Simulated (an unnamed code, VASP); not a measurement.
# Si: VASP beside the unnamed code

```
Si
1.0
     0.00000    5.44040   -5.44040
     5.44040    5.44040    0.00000
     5.44040    0.00000   -5.44040
Si
16
Direct
  0.12500 0.12500 0.12500
  0.12500 0.62500 0.12500
  0.62500 0.12500 0.12500
  0.62500 0.62500 0.12500
  0.12500 0.12500 0.62500
  0.12500 0.62500 0.62500
  0.62500 0.12500 0.62500
  0.62500 0.62500 0.62500
  0.25000 0.75000 0.25000
  0.25000 0.25000 0.25000
  0.75000 0.75000 0.25000
  0.75000 0.25000 0.25000
  0.25000 0.75000 0.75000
  0.25000 0.25000 0.75000
  0.75000 0.75000 0.75000
  0.75000 0.25000 0.75000
```

Alike in both runs: task single point; functional HSE06; k mesh 2 × 2 × 2; no spin polarisation.

```csv
,VASP,unnamed code
version,VASP 6.6.1,unnamed code
potentials or method,"VASP PAW PBE potentials, release 64 (Si)","scalar-relativistic, plane waves, PAW"
plane-wave cutoff (eV),400,420
occupations,"fermi-dirac, width 0.01 eV","fermi-dirac, width 0.15 eV"
valence electrons in the cell,64,64
```

The unnamed code gave:

* gap on the k mesh at the Fermi level (eV): 1.32
* pressure (GPa): 0.6

Problem. What did VASP give for the same quantities?

Solution. gap on the k mesh at the Fermi level (eV): 1.34; pressure (GPa): 0.2.

The unnamed code's warnings: stress exchange threshold loose, stress scf threshold loose.

The k mesh is coarse, so the values compare programs but aren't converged.

Run times:

|  | VASP | unnamed code |
| --- | --- | --- |
| wall time | not given | 31 s |
| run on | 1 core | 8 threads |
| processor | Intel Xeon | AMD EPYC (Zen 3) |
| launch command | `mpirun -np 1 vasp_std > vasp.out` | `dft run input.yaml --threads 8 --pin off --max-ram 20480MiB --backend cpu --events-out ev --progress --plain --runs-dir out` |

Each run was timed once on a shared host, so it is rough. A run may also have computed things that aren't shown. The unnamed code was a development build.
